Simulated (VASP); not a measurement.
# Mg3O4 in VASP: single point with PBE

Aim: the single point of Mg3O4 with PBE.

Program: VASP 6.6.1. These are calculated values, not measurements. Logs are shortened: lines on timing, memory, paths and dates and some standing lists are left out, and cuts for length are marked.

**1. The cell of the first run**

The cell holds a slab with vacuum, 7 atoms: a = 3.009 Å, b = 3.009 Å, c = 24.140 Å, α = 90.00°, β = 90.00°, γ = 120.00°.

**2. Single point, PBE**

INCAR reads:

```
PREC = Accurate
ENCUT = 520
EDIFF = 1E-6
ISMEAR = 0
SIGMA = 0.05
LREAL = False
LASPH = True
NELM = 120
ALGO = Normal
ISIF = 2
LWAVE = False
LCHARG = True
LDIPOL = True
IDIPOL = 3
DIPOL = 0.5 0.5 0.317
GGA = PE
LELF = True
LVHAR = True
LVACPOTAV = True
NBANDS = 24
GGA_COMPAT = False
NELMDL = -8
```

KPOINTS reads:

```
Automatic mesh
0
Gamma
  9 9 1
```

POSCAR reads:

```
Mg3O4
1.0
    3.0085896345      0.0000000000      0.0000000000
   -1.5042948172      2.6055150530      0.0000000000
    0.0000000000      0.0000000000     24.1402152982
O Mg
4 3
Direct
    0.3333333333      0.6666666667      0.1656986050
    0.0000000000      0.0000000000      0.2674583914
    0.6666666667      0.3333333333      0.3669378437
    0.3333333333      0.6666666667      0.4614795337
    0.6666666667      0.3333333333      0.2165784981
    0.3333333333      0.6666666667      0.3192045992
    0.0000000000      0.0000000000      0.4239647909
```

Potentials or basis: VASP PAW PBE potentials, release 64 (O, Mg).

On the command line:

```
$ cat potpaw_PBE.64/O/POTCAR potpaw_PBE.64/Mg/POTCAR > POTCAR
$ mpirun -np 1 vasp_std > vasp.out
```

OUTCAR:

```text
PREC = Accurate
   ENCUT = 520
   EDIFF = 1E-6
   ISMEAR = 0
   LREAL = False
   LASPH = True
   NELM = 120
   ISIF = 2
   GGA = PE
   NELMDL = -8

 ion  position               nearest neighbor table
   1  0.333  0.667  0.166-   5 2.13   5 2.13   5 2.13
   2  0.000  0.000  0.267-   5 2.13   5 2.13   5 2.13   6 2.14   6 2.14   6 2.14
   3  0.667  0.333  0.367-   6 2.08   6 2.08   6 2.08   7 2.22   7 2.22   7 2.22
   4  0.333  0.667  0.461-   7 1.96   7 1.96   7 1.96
   5  0.667  0.333  0.217-   1 2.13   1 2.13   1 2.13   2 2.13   2 2.13   2 2.13   6 3.03   6 3.03
                             6 3.03
   6  0.333  0.667  0.319-   3 2.08   3 2.08   3 2.08   2 2.14   2 2.14   2 2.14   5 3.03   5 3.03
                             5 3.03   7 3.07   7 3.07   7 3.07
   7  0.000  0.000  0.424-   4 1.96   4 1.96   4 1.96   3 2.22   3 2.22   3 2.22   6 3.07   6 3.07
                             6 3.07

  LATTYP: Found a hexagonal cell.
 ALAT       =     3.0085896345
 C/A-ratio  =     8.0237646974

  Lattice vectors:

 A1 = (   3.0085896345,   0.0000000000,   0.0000000000)
 A2 = (  -1.5042948172,   2.6055150530,   0.0000000000)
 A3 = (   0.0000000000,   0.0000000000,  24.1402152982)

Analysis of symmetry for initial positions (statically):
=====================================================================
 Subroutine PRICEL returns:
 Original cell was already a primitive cell.

 Routine SETGRP: Setting up the symmetry group for a
 hexagonal supercell.

 Subroutine GETGRP returns: Found  6 space group operations
 (whereof  6 operations were pure point group operations)
 out of a pool of 24 trial point group operations.

The static configuration has the point symmetry C_3v.

Analysis of symmetry for dynamics (positions and initial velocities):
=====================================================================
 Subroutine PRICEL returns:
 Original cell was already a primitive cell.

 Routine SETGRP: Setting up the symmetry group for a
 hexagonal supercell.

 Subroutine GETGRP returns: Found  6 space group operations
 (whereof  6 operations were pure point group operations)
 out of a pool of 24 trial point group operations.

The dynamic configuration has the point symmetry C_3v.

 Subroutine INISYM returns: Found  6 space group operations
 (whereof  6 operations are pure point group operations),
 and found     1 'primitive' translations

----------------------------------------------------------------------------------------

                                     Primitive cell

  volume of cell :     189.2334

  direct lattice vectors                    reciprocal lattice vectors
     3.008589634  0.000000000  0.000000000     0.332381654  0.191900638  0.000000000
    -1.504294817  2.605515053  0.000000000     0.000000000  0.383801275  0.000000000
     0.000000000  0.000000000 24.140215298     0.000000000  0.000000000  0.041424651

  length of vectors
     3.008589634  3.008589634 24.140215298     0.383801275  0.383801275  0.041424651

  position of ions in fractional coordinates (direct lattice)
     0.333333333  0.666666667  0.165698605
     0.000000000  0.000000000  0.267458391
     0.666666667  0.333333333  0.366937844
     0.333333333  0.666666667  0.461479534
     0.666666667  0.333333333  0.216578498
     0.333333333  0.666666667  0.319204599
     0.000000000  0.000000000  0.423964791

  ion indices of the primitive-cell ions
   primitive index   ion index
                 1           1
                 2           2
                 3           3
                 4           4
                 5           5
                 6           6
                 7           7

----------------------------------------------------------------------------------------

 KPOINTS: Automatic mesh

Automatic generation of k-mesh.
 Grid dimensions read from file:
 generate k-points for:    9    9    1

 Generating k-lattice:

  Cartesian coordinates                     Fractional coordinates (reciprocal lattice)
     0.036931295  0.021322293  0.000000000     0.111111111  0.000000000  0.000000000
     0.000000000  0.042644586  0.000000000     0.000000000  0.111111111  0.000000000
     0.000000000  0.000000000  0.041424651     0.000000000  0.000000000  1.000000000

  Length of vectors
     0.042644586  0.042644586  0.041424651

  Shift w.r.t. Gamma in fractional coordinates (k-lattice)
     0.000000000  0.000000000  0.000000000

 Subroutine IBZKPT returns following result:
 ===========================================

 Found     12 irreducible k-points:

 Following reciprocal coordinates:
            Coordinates               Weight
  0.000000  0.000000  0.000000      1.000000
  0.111111  0.000000  0.000000      6.000000
  0.222222 -0.000000  0.000000      6.000000
  0.333333  0.000000  0.000000      6.000000
  0.444444 -0.000000  0.000000      6.000000
  0.111111  0.111111  0.000000      6.000000
  0.222222  0.111111  0.000000     12.000000
  0.333333  0.111111  0.000000     12.000000
  0.444444  0.111111  0.000000      6.000000
  0.222222  0.222222  0.000000      6.000000
  0.333333  0.222222  0.000000     12.000000
  0.333333  0.333333  0.000000      2.000000
   k-points           NKPTS =     12   k-points in BZ     NKDIM =     12   number of bands    NBANDS=     24
   number of dos      NEDOS =    301   number of ions     NIONS =      7
   total plane-waves  NPLWV = 103680
   dimension x,y,z NGX =    24 NGY =   24 NGZ =  180
   dimension x,y,z NGXF=    48 NGYF=   48 NGZF=  360
   ions per type =               4   3
   NGX,Y,Z   is equivalent  to a cutoff of  13.26, 13.26, 12.40 a.u.
   NGXF,Y,Z  is equivalent  to a cutoff of  26.52, 26.52, 24.79 a.u.
 SYSTEM =  unknown system
   PREC   = accura    normal or accurate (medium, high low for compatibility)
   ISTART =      0    job   : 0-new  1-cont  2-samecut
   ICHARG =      2    charge: 1-file 2-atom 10-const
   ISPIN  =      1    spin polarized calculation?
   LNONCOLLINEAR =      F non collinear calculations
   LSORBIT =      F    spin-orbit coupling
   LASPH  =      T    aspherical Exc in radial PAW
   ENCUT  =  520.0 eV  38.22 Ry    6.18 a.u.   5.59  5.59 44.88*2*pi/ulx,y,z
   NELM   =    120;   NELMIN=  2; NELMDL= -8     # of ELM steps
   EDIFF  = 0.1E-05   stopping-criterion for ELM
   LREAL  =      F    real-space projection
   EDIFFG = 0.1E-04   stopping-criterion for IOM
   NSW    =      0    number of steps for IOM
   IBRION =     -1    ionic relax: 0-MD 1-quasi-New 2-CG
   NFREE  =      0    steps in history (QN), initial steepest desc. (CG)
   ISIF   =      2    stress and relaxation
   ISYM   =      2    0-nonsym 1-usesym 2-fastsym
   POTIM  = 0.5000    time-step for ionic-motion
   TEBEG  =    0.0;   TEEND  =   0.0 temperature during run
   PSTRESS=    0.0 pullay stress
   NELECT =      30.0000    total number of electrons
   NUPDOWN=      -1.0000    fix difference up-down
   EMIN   =  10.00;   EMAX   =-10.00  energy-range for DOS
   EFERMI =   0.00;   METHOD = LEGACY
   ISMEAR =     0;   SIGMA  =   0.05  broadening in eV -4-tet -1-fermi 0-gaus
   EFERMI_NEDOS =   21; number of points for ismear=-14 and -15
   IALGO  =     38    algorithm
   IMIX   =      4    mixing-type and parameters
     AMIX     =   0.40;   BMIX     =  1.00
     AMIX_MAG =   1.60;   BMIX_MAG =  1.00
  volume/ion in A,a.u.               =      27.03       182.43
  Fermi-wavevector in a.u.,A,eV,Ry     =   0.886032  1.674357 10.681288  0.785053
  Thomas-Fermi vector in A             =   2.007144
   LORBIT       =      0    0 simple, 1 ext, 2 COOP (PROOUT), +10 PAW based schemes
   GGA     = PE    functional components
   LHFCALC =     F    Hartree Fock is set to
   AEXX    =    0.0000 exact exchange contribution
   IVDW    =     0    specifies the selected vdW correction
   LEPSILON=     F    determine dielectric tensor
   LRPA    =     F    only Hartree local field effects (RPA)
 non-spin polarized calculation
 Gauss-broadening in eV      SIGMA  =   0.05
  energy-cutoff  :      520.00
  volume of cell :      189.23
 maximum number of plane-waves:      5155
 NGX is ok and might be reduce to    24

 dipolmoment           0.000000      0.000000      0.740543 electrons x Angstroem

 number of electron      30.0000013 magnetization

 dipolmoment           0.000000      0.000000     -0.029287 electrons x Angstroem

 Free energy of the ion-electron system (eV)
  ---------------------------------------------------
  ext. energy  EPLUGINS =         0.00000000
  ---------------------------------------------------
  free energy    TOTEN  =       -36.71099779 eV

  energy without entropy =      -36.69046636  energy(sigma->0) =      -36.70073207

 E-fermi :  -5.2864     XC(G=0):  -4.4526

 val. band max:       -5.2922981277   @ k =   0.1111   0.0000   0.0000
 cond. band min:      -5.2670889033   @ k =   0.0000   0.0000   0.0000
 fundamental gap:      0.0252092244
 Fermi energy:        -5.2864246583

 k-point     1 :       0.0000    0.0000    0.0000
  band No.  band energies     occupation
      1     -22.5661      2.00000
      2     -21.9800      2.00000
      3     -21.0240      2.00000
      4     -20.9263      2.00000
      5      -9.3653      2.00000
      6      -7.7433      2.00000
[... 16 lines left out ...]
     23       5.1025      0.00000
     24       5.9104      0.00000

 k-point     2 :       0.1111    0.0000    0.0000
  band No.  band energies     occupation
      1     -22.4649      2.00000
      2     -21.9034      2.00000
      3     -20.9694      2.00000
      4     -20.8782      2.00000
      5      -9.2475      2.00000
      6      -7.7887      2.00000
[... 16 lines left out ...]
     23       5.3910      0.00000
     24       6.1470      0.00000
[... 241 lines left out ...]
     23       7.4833      0.00000
     24       7.7956      0.00000

 k-point    12 :       0.3333    0.3333    0.0000
  band No.  band energies     occupation
      1     -21.4009      2.00000
      2     -21.2402      2.00000
      3     -20.5153      2.00000
      4     -20.3884      2.00000
      5      -8.7901      2.00000
      6      -8.7623      2.00000
[... 16 lines left out ...]
     23       7.0154      0.00000
     24       7.8445      0.00000

------------------------ aborting loop because EDIFF is reached ----------------------------------------

  FORCE on cell =-STRESS in cart. coord.  units (eV):
  Direction    XX          YY          ZZ          XY          YZ          ZX
  --------------------------------------------------------------------------------------
  -------------------------------------------------------------------------------------
  Total        1.6004148      1.6004148     -1.4147239      0.0000000      0.0000000     -0.0000000
  in kB       13.5501925     13.5501925    -11.9780080      0.0000000      0.0000000     -0.0000000
  external PRESSURE =       5.0407923 kB  Pullay stress =       0.0000000 kB

 VOLUME and BASIS-vectors are now :
 -----------------------------------------------------------------------------
  energy-cutoff  :      520.00
  volume of cell :      189.23
      direct lattice vectors                 reciprocal lattice vectors
     3.008589634  0.000000000  0.000000000     0.332381654  0.191900638  0.000000000
    -1.504294817  2.605515053  0.000000000     0.000000000  0.383801275  0.000000000
     0.000000000  0.000000000 24.140215298     0.000000000  0.000000000  0.041424651

 POSITION                                       TOTAL-FORCE (eV/Angst)
 -----------------------------------------------------------------------------------
     -0.00000      1.73701      4.00000         0.000000      0.000000      1.035551
      0.00000      0.00000      6.45650         0.000000      0.000000      0.130221
      1.50429      0.86851      8.85796         0.000000     -0.000000      0.009344
     -0.00000      1.73701     11.14022        -0.000000     -0.000000     -0.012595
      1.50429      0.86851      5.22825         0.000000      0.000000     -1.125186
     -0.00000      1.73701      7.70567         0.000000      0.000000     -0.004813
      0.00000      0.00000     10.23460         0.000000      0.000000     -0.032523
 -----------------------------------------------------------------------------------
    total drift:                                0.000000     -0.000000      0.000199

  FREE ENERGIE OF THE ION-ELECTRON SYSTEM (eV)
  ---------------------------------------------------
  free  energy   TOTEN  =       -36.7109977882 eV

  energy  without entropy=      -36.6904663555  energy(sigma->0) =      -36.70073207

 vacuum level on the upper side and lower side of the slab         3.867         4.543
```

Wall time 3 min (1 thread of Intel Xeon (Emerald Rapids), shared host); peak memory 0.33 GiB.

What came out:

```
Free energy            : -36.7110 eV
Largest force          : 1.125 eV/Å
Band gap on the k mesh : zero (bands 15 and 16 overlap by 0.47 eV)
```

Forces in eV/Å, atoms in the order of the input:
```
O    0.000  0.000  1.036
O    0.000  0.000  0.130
O    0.000  0.000  0.009
O    0.000  0.000 -0.013
Mg   0.000  0.000 -1.125
Mg   0.000  0.000 -0.005
Mg   0.000  0.000 -0.033
```

The gap in the log of VASP goes by the Fermi energy; the results here count the filled bands.